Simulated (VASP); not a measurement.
Wanted: the native input for a VASP 6.6.1 run.

```
Task                   : single point
Functional             : r2SCAN
Potentials or basis    : VASP PAW PBE potentials, release 64 (Y_sv, Al, N)
Cutoff                 : 520 eV
k mesh                 : 6 × 6 × 6
Occupations            : gaussian, width 0.01 eV
Spin                   : no spin polarisation
Dipole correction      : no
Further INCAR settings : LREAL = Auto; ALGO = Normal; EDIFF = 1e-06; NBANDS = 50
```

The system is YAl7N8.

```
Y Al N
1.0
     3.19214   -0.02148    5.08490
     3.19214    0.02148   -5.08490
    -3.19214    5.56423   -0.02340
Y Al N
1 7 8
Direct
  0.15559 0.18313 0.33873
  0.15623 0.18442 0.83483
  0.65023 0.67965 0.32988
  0.65042 0.67861 0.83483
  0.07047 0.59473 0.16266
  0.56793 0.09219 0.16266
  0.06747 0.60269 0.67016
  0.57481 0.09311 0.66792
  0.38417 0.95047 0.33464
  0.87203 0.46005 0.33208
  0.37114 0.96615 0.83192
  0.86578 0.46078 0.83192
  0.29128 0.38743 0.15674
  0.28975 0.39704 0.68680
  0.76931 0.86546 0.15674
  0.79139 0.87608 0.66747
```

This cell differs from its parent crystal: atoms moved along the polar distortion.

One way to write it, as run:

POSCAR

```
YAl7N8
1.0
    3.1921404571     -0.0214751083      5.0848961774
    3.1921404571      0.0214751083     -5.0848961774
   -3.1921404571      5.5642344291     -0.0233967361
Y Al N
1 7 8
Direct
    0.1555941449      0.1831336018      0.3387277422
    0.1562284542      0.1844167350      0.8348339198
    0.6502312882      0.6796478588      0.3298791425
    0.6504171893      0.6786054701      0.8348339198
    0.0704671261      0.5947295677      0.1626560789
    0.5679265066      0.0921889482      0.1626560789
    0.0674722503      0.6026923228      0.6701645777
    0.5748126139      0.0931094133      0.6679220317
    0.3841678805      0.9504748223      0.3346426983
    0.8720318231      0.4600509867      0.3320828053
    0.3711399583      0.9661456251      0.8319242567
    0.8657786361      0.4607843028      0.8319242567
    0.2912792960      0.3874336658      0.1567434732
    0.2897549096      0.3970412504      0.6867961645
    0.7693098029      0.8654641727      0.1567434732
    0.7913881198      0.8760812565      0.6674693809
```

INCAR.step1

```
  ALGO = Normal
  EDIFF = 1E-4
  ENCUT = 520
  GGA = PE
  ISMEAR = 0
  LASPH = True
  LCHARG = False
  LREAL = Auto
  LWAVE = True
  NBANDS = 50
  NELM = 60
  PREC = Accurate
  SIGMA = 0.01
```

INCAR.step2

```
  ALGO = Normal
  EDIFF = 1E-6
  ENCUT = 520
  ISIF = 2
  ISMEAR = 0
  ISTART = 1
  LASPH = True
  LCHARG = True
  LELF = True
  LMIXTAU = True
  LREAL = Auto
  LVHAR = True
  LWAVE = False
  METAGGA = R2SCAN
  NBANDS = 50
  NELM = 60
  PREC = Accurate
  SIGMA = 0.01
```

KPOINTS

```
k-points
0
Gamma
  6 6 6
```

Potentials or basis: VASP PAW PBE potentials, release 64 (Y_sv, Al, N).

Command:

```console
$ cat potpaw_PBE.64/Y_sv/POTCAR potpaw_PBE.64/Al/POTCAR potpaw_PBE.64/N/POTCAR > POTCAR
$ cp INCAR.step1 INCAR
$ mpirun -np 1 vasp_std > vasp.out
$ cp INCAR.step2 INCAR
$ mpirun -np 1 vasp_std > vasp.out
```

Results of the run:

- Pressure: 4.3 GPa
- Largest force: 4.268 eV/Å
- Band gap on the k mesh: 3.37 eV

Caveat: the cell differs from its parent crystal (atoms moved along the polar distortion); the stress differs along the axes, from -11 to 12 GPa; the PAW data sets were made with another functional, which shifts forces and pressure a little.

Wall time 31 min on 1 thread of Intel(R) Xeon(R) 6975P-C (Granite Rapids), with other jobs on the host, peak memory 0.6 GiB.
